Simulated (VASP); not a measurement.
# Ge (Imma) in VASP: notebook

Ge is run at these levels: PBEsol; tasks: single point.

All numbers are computed with VASP 6.6.1; they aren't measurements. Logs are shortened: lines on timing, memory, paths and dates and some standing lists are left out, and cuts for length are marked.

## 1. The cell of the first run

It takes space group Imma (No. 74, orthorhombic). Conventional cell: a = 3.872 Å, b = 4.198 Å, c = 5.937 Å, α = 90.00°, β = 90.00°, γ = 90.00°. Ge (site symmetry mm2) has 4 Ge at 2.44 to 2.57 Å within 3.2 Å.

## 2. Single point, PBEsol

Contents of INCAR:

```
SYSTEM = Ge
ALGO = Normal ; EDIFF = 1E-6
ENCUT = 500 ; GGA = PS
GGA_COMPAT = .FALSE. ; ISIF = 2
ISMEAR = 0 ; LASPH = .TRUE.
LCHARG = .FALSE. ; LREAL = .FALSE.
LWAVE = .FALSE. ; NBANDS = 36
NELM = 120 ; PREC = Accurate
SIGMA = 0.1
```

Contents of KPOINTS:

```
k-points
0
G
  4 4 6
  0 0 0
```

Contents of POSCAR:

```
Ge
1.0
    4.1979968732      0.0000000000      0.0000000000
    0.0000000000      5.9368641383      0.0000000000
    0.0000000000      0.0000000000      3.8715353547
Ge
4
Direct
    0.0000000000      0.0000000000      0.0000000000
    0.5000000000      0.2500000000      0.0000000000
    0.5000000000      0.5000000000      0.5000042000
    0.0000000000      0.7500000000      0.5000042000
```

Potentials or basis: VASP PAW PBE potentials, release 64 (Ge_d).

Started as:

```console
$ cat potpaw_PBE.64/Ge_d/POTCAR > POTCAR
$ mpirun -np 1 vasp_std > vasp.out
```

OUTCAR:

```text
SYSTEM = Ge
   EDIFF = 1E-6
   ENCUT = 500
   GGA = PS
   ISIF = 2
   ISMEAR = 0
   LASPH = .TRUE.
   LREAL = .FALSE.
   NELM = 120
   PREC = Accurate

 ion  position               nearest neighbor table
   1  0.000  0.000  0.000-   4 2.44   4 2.44   2 2.57   2 2.57
   2  0.500  0.250  0.000-   3 2.44   3 2.44   1 2.57   1 2.57
   3  0.500  0.500  0.500-   2 2.44   2 2.44   4 2.57   4 2.57
   4  0.000  0.750  0.500-   1 2.44   1 2.44   3 2.57   3 2.57

  LATTYP: Found a simple orthorhombic cell.
 ALAT       =     3.8715353547
 B/A-ratio  =     1.0843235276
 C/A-ratio  =     1.5334650454

  Lattice vectors:

 A1 = (   0.0000000000,   0.0000000000,   3.8715353547)
 A2 = (   4.1979968732,   0.0000000000,   0.0000000000)
 A3 = (   0.0000000000,   5.9368641383,   0.0000000000)

Analysis of symmetry for initial positions (statically):
=====================================================================
 Subroutine PRICEL returns following result:

  LATTYP: Found a body centered orthorhombic cell.
 ALAT       =     3.8715353547
 B/A-ratio  =     1.0843235277
 C/A-ratio  =     1.5334650454

  Lattice vectors:

 A1 = (  -2.0989984366,  -2.9684320692,  -1.9357839378)
 A2 = (   2.0989984366,  -2.9684320691,   1.9357839378)
 A3 = (  -2.0989984366,   2.9684320691,   1.9357514169)

   2 primitive cells build up your supercell.

 Routine SETGRP: Setting up the symmetry group for a
 simple orthorhombic supercell.

 Subroutine GETGRP returns: Found  8 space group operations
 (whereof  4 operations were pure point group operations)
 out of a pool of  8 trial point group operations.

The static configuration has the point symmetry C_2v.
 The point group associated with its full space group is D_2h.

Analysis of symmetry for dynamics (positions and initial velocities):
=====================================================================
 Subroutine PRICEL returns following result:

  LATTYP: Found a body centered orthorhombic cell.
 ALAT       =     3.8715353547
 B/A-ratio  =     1.0843235277
 C/A-ratio  =     1.5334650454

  Lattice vectors:

 A1 = (  -2.0989984366,  -2.9684320692,  -1.9357839378)
 A2 = (   2.0989984366,  -2.9684320691,   1.9357839378)
 A3 = (  -2.0989984366,   2.9684320691,   1.9357514169)

   2 primitive cells build up your supercell.
[... 104 lines left out ...]
   LNONCOLLINEAR =      F non collinear calculations
   LSORBIT =      F    spin-orbit coupling
   LASPH  =      T    aspherical Exc in radial PAW
   ENCUT  =  500.0 eV  36.75 Ry    6.06 a.u.   7.65 10.82  7.06*2*pi/ulx,y,z
   NELM   =    120;   NELMIN=  2; NELMDL= -5     # of ELM steps
   EDIFF  = 0.1E-05   stopping-criterion for ELM
   LREAL  =      F    real-space projection
   EDIFFG = 0.1E-04   stopping-criterion for IOM
   NSW    =      0    number of steps for IOM
   IBRION =     -1    ionic relax: 0-MD 1-quasi-New 2-CG
   NFREE  =      0    steps in history (QN), initial steepest desc. (CG)
   ISIF   =      2    stress and relaxation
   ISYM   =      2    0-nonsym 1-usesym 2-fastsym
   POTIM  = 0.5000    time-step for ionic-motion
   TEBEG  =    0.0;   TEEND  =   0.0 temperature during run
   PSTRESS=    0.0 pullay stress
   NELECT =      56.0000    total number of electrons
   NUPDOWN=      -1.0000    fix difference up-down
   EMIN   =  10.00;   EMAX   =-10.00  energy-range for DOS
   EFERMI =   0.00;   METHOD = LEGACY
   ISMEAR =     0;   SIGMA  =   0.10  broadening in eV -4-tet -1-fermi 0-gaus
   EFERMI_NEDOS =   21; number of points for ismear=-14 and -15
   IALGO  =     38    algorithm
   IMIX   =      4    mixing-type and parameters
     AMIX     =   0.40;   BMIX     =  1.00
     AMIX_MAG =   1.60;   BMIX_MAG =  1.00
  volume/ion in A,a.u.               =      24.12       162.79
  Fermi-wavevector in a.u.,A,eV,Ry     =   1.365558  2.580530 25.371431  1.864748
  Thomas-Fermi vector in A             =   2.491775
   LORBIT       =      0    0 simple, 1 ext, 2 COOP (PROOUT), +10 PAW based schemes
   GGA     = PS    functional components
   LHFCALC =     F    Hartree Fock is set to
   AEXX    =    0.0000 exact exchange contribution
   IVDW    =     0    specifies the selected vdW correction
   LEPSILON=     F    determine dielectric tensor
   LRPA    =     F    only Hartree local field effects (RPA)
 non-spin polarized calculation
 Gauss-broadening in eV      SIGMA  =   0.10
  energy-cutoff  :      500.00
  volume of cell :       96.49
 maximum number of plane-waves:      2468
 NGX is ok and might be reduce to    32

 number of electron      56.0000070 magnetization

 Free energy of the ion-electron system (eV)
  ---------------------------------------------------
  ext. energy  EPLUGINS =         0.00000000
  ---------------------------------------------------
  free energy    TOTEN  =       -19.44869281 eV

  energy without entropy =      -19.44608847  energy(sigma->0) =      -19.44739064

 E-fermi :   4.2146     XC(G=0):  -9.8291

 val. band max:        4.1928273595   @ k =   0.0000   0.0000   0.1667
 cond. band min:       4.3075881846   @ k =   0.0000   0.0000   0.0000
 fundamental gap:      0.1147608252
 Fermi energy:         4.2146437642

 k-point     1 :       0.0000    0.0000    0.0000
  band No.  band energies     occupation
      1     -20.4830      2.00000
      2     -20.4603      2.00000
      3     -20.4305      2.00000
      4     -20.4119      2.00000
      5     -20.3930      2.00000
      6     -20.3846      2.00000
[... 925 lines left out ...]
     35      12.1104      0.00000
     36      12.1105      0.00000

 [... further k-points ...]

------------------------ aborting loop because EDIFF is reached ----------------------------------------

  FORCE on cell =-STRESS in cart. coord.  units (eV):
  Direction    XX          YY          ZZ          XY          YZ          ZX
  --------------------------------------------------------------------------------------
  -------------------------------------------------------------------------------------
  Total       -3.8849530     -3.1127088      2.2683454      0.0000000      0.0000000      0.0000000
  in kB      -64.5080474    -51.6852505     37.6649433      0.0000000      0.0000000      0.0000000
  external PRESSURE =     -26.1761182 kB  Pullay stress =       0.0000000 kB

 VOLUME and BASIS-vectors are now :
 -----------------------------------------------------------------------------
  energy-cutoff  :      500.00
  volume of cell :       96.49
      direct lattice vectors                 reciprocal lattice vectors
     4.197996873  0.000000000  0.000000000     0.238208848  0.000000000  0.000000000
     0.000000000  5.936864138  0.000000000     0.000000000  0.168439091  0.000000000
     0.000000000  0.000000000  3.871535355     0.000000000  0.000000000  0.258295459

 POSITION                                       TOTAL-FORCE (eV/Angst)
 -----------------------------------------------------------------------------------
      0.00000      0.00000      0.00000         0.000000      0.562301     -0.000000
      2.09900      1.48422      0.00000        -0.000000     -0.562301     -0.000000
      2.09900      2.96843      1.93578        -0.000000      0.562301      0.000000
      0.00000      4.45265      1.93578         0.000000     -0.562301      0.000000
 -----------------------------------------------------------------------------------
    total drift:                                0.000000      0.011661     -0.016553

  FREE ENERGIE OF THE ION-ELECTRON SYSTEM (eV)
  ---------------------------------------------------
  free  energy   TOTEN  =       -19.4486928083 eV

  energy  without entropy=      -19.4460884712  energy(sigma->0) =      -19.44739064
```

stdout:

```text
POSCAR found type information on POSCAR Ge
 POSCAR found :  1 types and       4 ions
 scaLAPACK will be used
 -----------------------------------------------------------------------------
|                                                                             |
|                                                                             |
|     You enforced a specific xc type in the INCAR file but a different       |
|     I HOPE YOU KNOW WHAT YOU ARE DOING!                                     |
|                                                                             |
 -----------------------------------------------------------------------------

 LDA part: xc-table for (Slater+PW92), standard interpolation
 POSCAR, INCAR and KPOINTS ok, starting setup
 FFT: planning ... GRIDC
 FFT: planning ... GRID_SOFT
 FFT: planning ... GRID
 WAVECAR not read
 entering main loop
```

It took 43 s on 1 thread of Oxide Virtual Turin-like, shared host; peak memory 0.2 GiB.

What came out:

- Free energy: -19.4487 eV
- Pressure: -2.6 GPa
- Largest force: 0.562 eV/Å
- Band gap on the k mesh: zero (bands 28 and 29 overlap by 0.39 eV)

Forces on the atoms (eV/Å):
```
Ge   0.000  0.562  0.000
Ge   0.000 -0.562  0.000
Ge   0.000  0.562  0.000
Ge   0.000 -0.562  0.000
```

Stress tensor (GPa, compression positive):
```
-6.45  0.00  0.00
 0.00 -5.17  0.00
 0.00  0.00  3.77
```

Caveat: the k points lie up to 0.37 Å⁻¹ apart; semilocal functionals underestimate gaps, and a narrow one can read as zero; the PAW data sets were made with another functional, which shifts forces and pressure a little.

## 3. Single point, PBEsol

This run uses another cell than the first one, of 24.55 Å³/atom.

Contents of INCAR:

```
SYSTEM = Ge
PREC = Accurate
ENCUT = 500
EDIFF = 1E-6
ISMEAR = 0
SIGMA = 0.1
LREAL = .FALSE.
LASPH = .TRUE.
NELM = 120
ALGO = Normal
ISIF = 2
LWAVE = .FALSE.
LCHARG = .FALSE.
GGA = PS
NBANDS = 36
GGA_COMPAT = .FALSE.
```

Contents of KPOINTS:

```
Automatic mesh
0
G
  10 8 10
  0 0 0
```

Contents of POSCAR:

```
Ge
1.0
    4.1979968732      0.0000000000      0.0000000000
    0.0000000000      5.9368641383      0.0000000000
    0.0000000000      0.0000000000      3.9402801156
Ge
4
Direct
    0.0000000000      0.0037919925      0.0000000000
    0.5000000000      0.2462080075      0.0000000000
    0.5000000000      0.5037919925      0.5000000000
    0.0000000000      0.7462080075      0.5000000000
```

Potentials or basis: VASP PAW PBE potentials, release 64 (Ge_d).

Started as:

```console
$ cat potpaw_PBE.64/Ge_d/POTCAR > POTCAR
$ mpirun -np 1 vasp_std > vasp.out
```

Wall time 3.7 min (1 thread of Oxide Virtual Turin-like, shared host); peak memory 0.47 GiB.

The run converged. Its results:

* Free energy: -19.5791 eV
* Pressure: -4.1 GPa
* Band gap on the k mesh: zero (bands 28 and 29 overlap by 0.70 eV)

Forces in eV/Å, atoms in the order of the input:
```
Ge   0.000 -0.002  0.000
Ge   0.000  0.002  0.000
Ge   0.000 -0.002  0.000
Ge   0.000  0.002  0.000
```

Stress tensor (GPa, compression positive):
```
-6.48  0.00  0.00
 0.00 -5.60  0.00
 0.00  0.00 -0.18
```

Levels at points of the mesh, in eV from the Fermi level:
```csv
k point,band 25,band 26,band 27,band 28,band 29,band 30,band 31,band 32
"(0.00, 0.00, 0.00)",-2.32,-0.86,-0.22,-0.18,0.32,0.43,1.38,2.13
"(0.50, 0.00, 0.00)",-3.71,-3.71,-0.99,-0.99,2.29,2.29,4.72,4.72
"(0.00, 0.50, 0.00)",-2.09,-2.09,-1.42,-1.42,1.09,1.09,2.53,2.53
"(0.50, 0.50, 0.00)",-1.40,-1.40,-0.91,-0.91,0.10,0.10,3.66,3.66
"(0.00, 0.00, 0.50)",-3.64,-3.64,-1.47,-1.47,1.45,1.45,4.39,4.39
"(0.50, 0.00, 0.50)",-2.90,-2.90,-2.90,-2.90,0.66,0.66,0.66,0.66
"(0.00, 0.50, 0.50)",-1.51,-1.51,-1.39,-1.39,-0.43,-0.43,3.50,3.50
"(0.50, 0.50, 0.50)",-3.59,-3.59,-3.59,-3.59,3.67,3.67,3.67,3.67
```

Caveat: the stress differs along the axes, from -6 to -0 GPa; semilocal functionals underestimate gaps, and a narrow one can read as zero; the PAW data sets were made with another functional, which shifts forces and pressure a little.

## 4. Single point, PBEsol

Contents of INCAR:

```
SYSTEM = Ge
  PREC = Accurate
  ENCUT = 500
  EDIFF = 1E-6
  ISMEAR = 0
  SIGMA = 0.1
  LREAL = .FALSE.
  LASPH = .TRUE.
  NELM = 120
  ALGO = Normal
  ISIF = 2
  LWAVE = .FALSE.
  LCHARG = .TRUE.
  GGA = PS
  LELF = .TRUE.
  LVHAR = .TRUE.
  NBANDS = 36
  GGA_COMPAT = .FALSE.
```

Contents of KPOINTS:

```
Automatic mesh
0
G
  10 8 12
  0 0 0
```

Contents of POSCAR:

```
Ge
1.0
    4.1979968732      0.0000000000      0.0000000000
    0.0000000000      5.9368641383      0.0000000000
    0.0000000000      0.0000000000      3.8715353547
Ge
4
Direct
    0.0000000000      0.0000000000      0.0000000000
    0.5000000000      0.2500000000      0.0000000000
    0.5000000000      0.5000000000      0.5000042000
    0.0000000000      0.7500000000      0.5000042000
```

Started as:

```console
$ cat potpaw_PBE.64/Ge_d/POTCAR > POTCAR
$ mpirun -np 1 vasp_std > vasp.out
```

It took 4.3 min on 1 thread of Oxide Virtual Turin-like, shared host; peak memory 0.52 GiB.

Results (log left out):

* Free energy: -19.5360 eV
* Pressure: -2.8 GPa
* Largest force: 0.538 eV/Å
* Band gap on the k mesh: zero (bands 28 and 29 overlap by 0.51 eV)

Forces on the atoms (eV/Å):
```
Ge   0.000  0.538  0.000
Ge   0.000 -0.538  0.000
Ge   0.000  0.538  0.000
Ge   0.000 -0.538  0.000
```

Stress tensor (GPa, compression positive):
```
-7.36  0.00  0.00
 0.00 -4.81  0.00
 0.00  0.00  3.74
```

Levels at points of the mesh, in eV from the Fermi level:
| k point | band 25 | band 26 | band 27 | band 28 | band 29 | band 30 | band 31 | band 32 |
| --- | --- | --- | --- | --- | --- | --- | --- | --- |
| (0.00, 0.00, 0.00) | -2.26 | -0.71 | -0.24 | 0.06 | 0.23 | 0.54 | 1.47 | 1.89 |
| (0.50, 0.00, 0.00) | -3.78 | -3.78 | -0.98 | -0.98 | 2.45 | 2.45 | 4.74 | 4.74 |
| (0.00, 0.50, 0.00) | -2.06 | -2.06 | -1.37 | -1.37 | 1.21 | 1.21 | 2.63 | 2.63 |
| (0.50, 0.50, 0.00) | -1.29 | -1.29 | -0.92 | -0.92 | 0.15 | 0.15 | 3.55 | 3.55 |
| (0.00, 0.00, 0.50) | -3.67 | -3.67 | -1.34 | -1.34 | 1.58 | 1.58 | 4.26 | 4.26 |
| (0.50, 0.00, 0.50) | -2.93 | -2.93 | -2.93 | -2.93 | 0.67 | 0.67 | 0.67 | 0.67 |
| (0.00, 0.50, 0.50) | -1.66 | -1.66 | -1.25 | -1.25 | -0.33 | -0.33 | 3.39 | 3.39 |
| (0.50, 0.50, 0.50) | -3.61 | -3.61 | -3.61 | -3.61 | 3.69 | 3.69 | 3.69 | 3.69 |

Caveat: the stress differs along the axes, from -7 to 4 GPa; semilocal functionals underestimate gaps, and a narrow one can read as zero; the PAW data sets were made with another functional, which shifts forces and pressure a little.

## 5. The runs side by side

| cell | k mesh | gap on the mesh (eV) | pressure (GPa) | largest force (eV/Å) |
| --- | --- | --- | --- | --- |
| a = 4.198, b = 5.937, c = 3.872 Å, 4 atoms, atomic positions A | 4 × 4 × 6 | none | -2.6 | 0.56 |
| a = 4.198, b = 5.937, c = 3.940 Å, 4 atoms, atomic positions B | 10 × 8 × 10 | none | -4.1 | - |
| a = 4.198, b = 5.937, c = 3.872 Å, 4 atoms, atomic positions A | 10 × 8 × 12 | none | -2.8 | 0.54 |

Alike in all rows: task single point; level PBEsol; potentials or basis VASP PAW PBE potentials, release 64 (Ge_d); no spin polarisation; cutoff (eV) 500; smearing gaussian 0.1 eV.

Caveats: some runs use coarse meshes; semilocal functionals underestimate gaps, and a narrow one can read as zero; the PAW data sets were made with another functional, which shifts forces and pressure a little; the stress differs along the axes, from -6 to -0 GPa (at least some runs); the stress differs along the axes, from -7 to 4 GPa (at least some runs).

Total energies depend on the potentials used, so only differences within one code and one set of settings carry meaning.

The gap in the log of VASP goes by the Fermi energy; the results here count the filled bands.